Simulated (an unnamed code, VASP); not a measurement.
# Two plane-wave programs on TaN

```
Ta N
1.0
     0.00000    2.17427    2.17427
     2.17427    0.00000    2.17427
     2.17427    2.17427    0.00000
Ta N
1 1
Direct
  0.50000 0.50872 0.50000
  0.00000 0.88732 0.00000
```

Change from the starting cell: mode 4 frozen in at -0.245 Å and mode 6 at -0.245 Å (largest displacements).

Alike in both runs: task single point; functional LDA; k mesh 18 × 18 × 18; occupations gaussian, width 0.15 eV; no spin polarisation.

|  | VASP | unnamed code |
| --- | --- | --- |
| version | VASP 6.6.1 | unnamed code |
| potentials or method | VASP PAW LDA potentials, release 64 (Ta_sv_GW, N) | scalar-relativistic, plane waves, PAW |
| plane-wave cutoff (eV) | 700 | 520 |
| valence electrons in the cell | 18 | 18 |

The unnamed code gave:

| Quantity | Value |
| --- | --- |
| gap on the k mesh at the Fermi level (eV) | none |
| pressure (GPa) | 25.0 |
| traceless stress, the component that is largest in VASP (GPa) | -24.86 |
| rms of the force components (eV/Å) | 2.579 |

Estimate VASP's values.

gap on the k mesh at the Fermi level (eV): none; pressure (GPa): 26.6; traceless stress, the component that is largest in VASP (GPa): -25.27; rms of the force components (eV/Å): 2.631.

LDA's correlation is that of Perdew and Zunger in VASP and of Perdew and Wang (1992) in the unnamed code. Atom by atom the forces differ by 0.052 eV/Å (rms over components). A gap of «none» marks a metal or a gap that the smearing closes.

Neither program's run includes spin-orbit coupling.

How long it took:

- unnamed code: 12 s of wall time on 1 thread of an Intel Xeon 6975P-C (Granite Rapids), started by `dft run input.yaml --threads 1 --pin off --max-ram 2048MiB --backend cpu --events-out ev --progress --plain --runs-dir out`.

Each run was timed once on a shared host, so it is rough. A time includes anything else that the run computed. The unnamed code was a development build.
